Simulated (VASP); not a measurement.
# ZnSe (F-43m) in VASP: single point with PBE

Aim: the single point of ZnSe with PBE.

Everything below comes from runs of VASP 6.6.1. Logs are shortened: lines on timing, memory, paths and dates and some standing lists are left out, and cuts for length are marked.

### Step 1. The cell of the first run

The structure is cubic, space group F-43m (No. 216). The conventional cell has a = 5.668 Å, b = 5.668 Å, c = 5.668 Å, α = 90.00°, β = 90.00°, γ = 90.00°. Zn (site symmetry -43m) has 4 Se at 2.45 Å within 3.2 Å. Within 3.2 Å of Se (site symmetry -43m) lie 4 Zn at 2.45 Å.

### Step 2. Single point, PBE

Input file INCAR:

```
SYSTEM = ZnSe
PREC = Accurate
ENCUT = 500
EDIFF = 1E-6
ISMEAR = 0
SIGMA = 0.05
LREAL = .FALSE.
LASPH = .TRUE.
NELM = 120
ALGO = Normal
ISIF = 2
LWAVE = .FALSE.
LCHARG = .FALSE.
GGA = PE
NBANDS = 36
GGA_COMPAT = .FALSE.
```

Input file KPOINTS:

```
regular mesh
0
G
  8 8 3
  0 0 0
```

Input file POSCAR:

```
ZnSe
1.0
    2.8338000000     -2.8338000000      0.0000000000
    2.8338000000      0.0000000000     -2.8338000000
    5.6676000000      5.6676000000      5.6676000000
Zn Se
3 3
Direct
    0.6666666667      0.6666666667      0.3333333333
    0.0000000000      0.0000000000      0.0000000000
    0.3333333333      0.3333333333      0.6666666667
    0.6666666667      0.6666666667      0.0833333333
    1.0000000000      1.0000000000      0.7500000000
    0.3333333333      0.3333333333      0.4166666667
```

Potentials or basis: VASP PAW PBE potentials, release 64 (Zn, Se).

On the command line:

```console
$ cat potpaw_PBE.64/Zn/POTCAR potpaw_PBE.64/Se/POTCAR > POTCAR
$ mpirun -np 1 vasp_std > vasp.out
```

OUTCAR:

```text
SYSTEM = ZnSe
   PREC = Accurate
   ENCUT = 500
   EDIFF = 1E-6
   ISMEAR = 0
   LREAL = .FALSE.
   LASPH = .TRUE.
   NELM = 120
   ISIF = 2
   GGA = PE

 ion  position               nearest neighbor table
   1  0.667  0.667  0.333-   6 2.45   6 2.45   4 2.45   6 2.45
   2  0.000  0.000  0.000-   4 2.45   4 2.45   4 2.45   5 2.45
   3  0.333  0.333  0.667-   5 2.45   5 2.45   5 2.45   6 2.45
   4  0.667  0.667  0.083-   2 2.45   1 2.45   2 2.45   2 2.45
   5  0.000  0.000  0.750-   3 2.45   2 2.45   3 2.45   3 2.45
   6  0.333  0.333  0.417-   3 2.45   1 2.45   1 2.45   1 2.45

  LATTYP: Found a hexagonal cell.
 ALAT       =     4.0075983931
 C/A-ratio  =     2.4494897428

  Lattice vectors:

 A1 = (  -2.8338000000,   0.0000000000,   2.8338000000)
 A2 = (   2.8338000000,  -2.8338000000,   0.0000000000)
 A3 = (   5.6676000000,   5.6676000000,   5.6676000000)

Analysis of symmetry for initial positions (statically):
=====================================================================
 Subroutine PRICEL returns following result:

  LATTYP: Found a face centered cubic cell.
 ALAT       =     5.6675999997

  Lattice vectors:

 A1 = (  -2.8338000000,  -2.8337999997,   0.0000000003)
 A2 = (   0.0000000000,  -2.8337999991,   2.8338000009)
 A3 = (  -2.8338000000,   0.0000000000,   2.8338000000)

   3 primitive cells build up your supercell.

 Routine SETGRP: Setting up the symmetry group for a
 hexagonal supercell.

 Subroutine GETGRP returns: Found  6 space group operations
 (whereof  6 operations were pure point group operations)
 out of a pool of 24 trial point group operations.

The static configuration has the point symmetry C_3v.

Analysis of symmetry for dynamics (positions and initial velocities):
=====================================================================
 Subroutine PRICEL returns following result:

  LATTYP: Found a face centered cubic cell.
 ALAT       =     5.6675999997

  Lattice vectors:

 A1 = (  -2.8338000000,  -2.8337999997,   0.0000000003)
 A2 = (   0.0000000000,  -2.8337999991,   2.8338000009)
 A3 = (  -2.8338000000,   0.0000000000,   2.8338000000)

   3 primitive cells build up your supercell.

[... 97 lines left out ...]
   PREC   = accura    normal or accurate (medium, high low for compatibility)
   ISTART =      0    job   : 0-new  1-cont  2-samecut
   ICHARG =      2    charge: 1-file 2-atom 10-const
   ISPIN  =      1    spin polarized calculation?
   LNONCOLLINEAR =      F non collinear calculations
   LSORBIT =      F    spin-orbit coupling
   LASPH  =      T    aspherical Exc in radial PAW
   ENCUT  =  500.0 eV  36.75 Ry    6.06 a.u.   7.31  7.31 17.90*2*pi/ulx,y,z
   NELM   =    120;   NELMIN=  2; NELMDL= -5     # of ELM steps
   EDIFF  = 0.1E-05   stopping-criterion for ELM
   LREAL  =      F    real-space projection
   EDIFFG = 0.1E-04   stopping-criterion for IOM
   NSW    =      0    number of steps for IOM
   IBRION =     -1    ionic relax: 0-MD 1-quasi-New 2-CG
   NFREE  =      0    steps in history (QN), initial steepest desc. (CG)
   ISIF   =      2    stress and relaxation
   ISYM   =      2    0-nonsym 1-usesym 2-fastsym
   POTIM  = 0.5000    time-step for ionic-motion
   TEBEG  =    0.0;   TEEND  =   0.0 temperature during run
   PSTRESS=    0.0 pullay stress
   NELECT =      54.0000    total number of electrons
   NUPDOWN=      -1.0000    fix difference up-down
   EMIN   =  10.00;   EMAX   =-10.00  energy-range for DOS
   EFERMI =   0.00;   METHOD = LEGACY
   ISMEAR =     0;   SIGMA  =   0.05  broadening in eV -4-tet -1-fermi 0-gaus
   EFERMI_NEDOS =   21; number of points for ismear=-14 and -15
   IALGO  =     38    algorithm
   IMIX   =      4    mixing-type and parameters
     AMIX     =   0.40;   BMIX     =  1.00
     AMIX_MAG =   1.60;   BMIX_MAG =  1.00
  volume/ion in A,a.u.               =      22.76       153.57
  Fermi-wavevector in a.u.,A,eV,Ry     =   1.201673  2.270834 19.647073  1.444019
  Thomas-Fermi vector in A             =   2.337476
   LORBIT       =      0    0 simple, 1 ext, 2 COOP (PROOUT), +10 PAW based schemes
   GGA     = PE    functional components
   LHFCALC =     F    Hartree Fock is set to
   AEXX    =    0.0000 exact exchange contribution
   IVDW    =     0    specifies the selected vdW correction
   LEPSILON=     F    determine dielectric tensor
   LRPA    =     F    only Hartree local field effects (RPA)
 non-spin polarized calculation
 Gauss-broadening in eV      SIGMA  =   0.05
  energy-cutoff  :      500.00
  volume of cell :      136.54
 maximum number of plane-waves:      3516
 NGX is ok and might be reduce to    30
   NGX = 15   NGY = 15   NGZ = 35

 number of electron      53.9999991 magnetization

 Free energy of the ion-electron system (eV)
  ---------------------------------------------------
  ext. energy  EPLUGINS =         0.00000000
  ---------------------------------------------------
  free energy    TOTEN  =       -18.06082369 eV

  energy without entropy =      -18.06082369  energy(sigma->0) =      -18.06082369

 E-fermi :   1.8737     XC(G=0):  -9.3218

 val. band max:        1.6129135262   @ k =   0.0000   0.0000   0.0000
 cond. band min:       2.9033192449   @ k =   0.0000   0.0000   0.0000
 fundamental gap:      1.2904057187
 Fermi energy:         1.8737181276

 k-point     1 :       0.0000    0.0000    0.0000
  band No.  band energies     occupation
      1     -11.6463      2.00000
      2     -11.0806      2.00000
      3     -11.0806      2.00000
      4      -4.9328      2.00000
      5      -4.9327      2.00000
      6      -4.9327      2.00000
[... 925 lines left out ...]
     35       8.6687      0.00000
     36       8.9626      0.00000

 [... further k-points ...]
[... 5 lines left out ...]
  --------------------------------------------------------------------------------------
  -------------------------------------------------------------------------------------
  Total        1.9882350      1.9882350      1.9882350     -0.0052210     -0.0052210     -0.0052210
  in kB       23.3302533     23.3302533     23.3302533     -0.0612644     -0.0612644     -0.0612644
  external PRESSURE =      23.3302533 kB  Pullay stress =       0.0000000 kB

 VOLUME and BASIS-vectors are now :
 -----------------------------------------------------------------------------
  energy-cutoff  :      500.00
  volume of cell :      136.54
      direct lattice vectors                 reciprocal lattice vectors
     2.833800000 -2.833800000  0.000000000     0.117627685 -0.235255370  0.117627685
     2.833800000  0.000000000 -2.833800000     0.117627685  0.117627685 -0.235255370
     5.667600000  5.667600000  5.667600000     0.058813842  0.058813842  0.058813842

 POSITION                                       TOTAL-FORCE (eV/Angst)
 -----------------------------------------------------------------------------------
      5.66760     -0.00000     -0.00000        -0.000144     -0.000144     -0.000144
      0.00000      0.00000      0.00000        -0.000144     -0.000144     -0.000144
      5.66760      2.83380      2.83380        -0.000144     -0.000144     -0.000144
      4.25070     -1.41690     -1.41690         0.000144      0.000144      0.000144
      4.25070      4.25070      4.25070         0.000144      0.000144      0.000144
      4.25070      1.41690      1.41690         0.000144      0.000144      0.000144
 -----------------------------------------------------------------------------------
    total drift:                               -0.000056     -0.000057     -0.000057

  FREE ENERGIE OF THE ION-ELECTRON SYSTEM (eV)
  ---------------------------------------------------
  free  energy   TOTEN  =       -18.0608236947 eV

  energy  without entropy=      -18.0608236947  energy(sigma->0) =      -18.06082369
```

OSZICAR:

```text
N       E                     dE             d eps       ncg     rms          rms(c)
DAV:   1     0.391571544294E+03    0.39157E+03   -0.24368E+04  1800   0.168E+03
DAV:   2     0.256337924170E+02   -0.36594E+03   -0.35227E+03  1808   0.378E+02
DAV:   3    -0.175694425363E+02   -0.43203E+02   -0.42725E+02  2044   0.126E+02
DAV:   4    -0.189146392960E+02   -0.13452E+01   -0.13415E+01  2132   0.222E+01
DAV:   5    -0.189250306275E+02   -0.10391E-01   -0.10388E-01  2128   0.191E+00    0.824E+00
DAV:   6    -0.180818301054E+02    0.84320E+00   -0.20027E+00  2548   0.317E+01    0.630E+00
DAV:   7    -0.180623928261E+02    0.19437E-01   -0.12929E+00  1996   0.561E+00    0.223E+00
DAV:   8    -0.180607389815E+02    0.16538E-02   -0.31174E-02  2036   0.178E+00    0.629E-01
DAV:   9    -0.180604821894E+02    0.25679E-03   -0.11039E-02  2348   0.119E+00    0.133E-01
DAV:  10    -0.180606016287E+02   -0.11944E-03   -0.95045E-04  2108   0.395E-01    0.709E-02
DAV:  11    -0.180608084487E+02   -0.20682E-03   -0.34131E-04  1972   0.969E-02    0.168E-02
DAV:  12    -0.180608212437E+02   -0.12795E-04   -0.14163E-05  2332   0.429E-02    0.708E-03
DAV:  13    -0.180608239045E+02   -0.26608E-05   -0.97814E-06  1972   0.180E-02    0.267E-03
DAV:  14    -0.180608236947E+02    0.20982E-06   -0.41196E-07  1500   0.823E-03
   1 F= -.18060824E+02 E0= -.18060824E+02  d E =-.671911E-15
```

stdout:

```text
POSCAR found type information on POSCAR ZnSe
 POSCAR found :  2 types and       6 ions
 scaLAPACK will be used
 LDA part: xc-table for (Slater+PW92), standard interpolation
 POSCAR, INCAR and KPOINTS ok, starting setup
 FFT: planning ... GRIDC
 FFT: planning ... GRID_SOFT
 FFT: planning ... GRID
 WAVECAR not read
 entering main loop
```

It took 1.7 min on 1 thread of Intel Xeon 8481C, shared host; peak memory 0.29 GiB.

What came out:

* Free energy: -18.0608 eV
* Pressure: 2.3 GPa
* Band gap on the k mesh: 1.29 eV
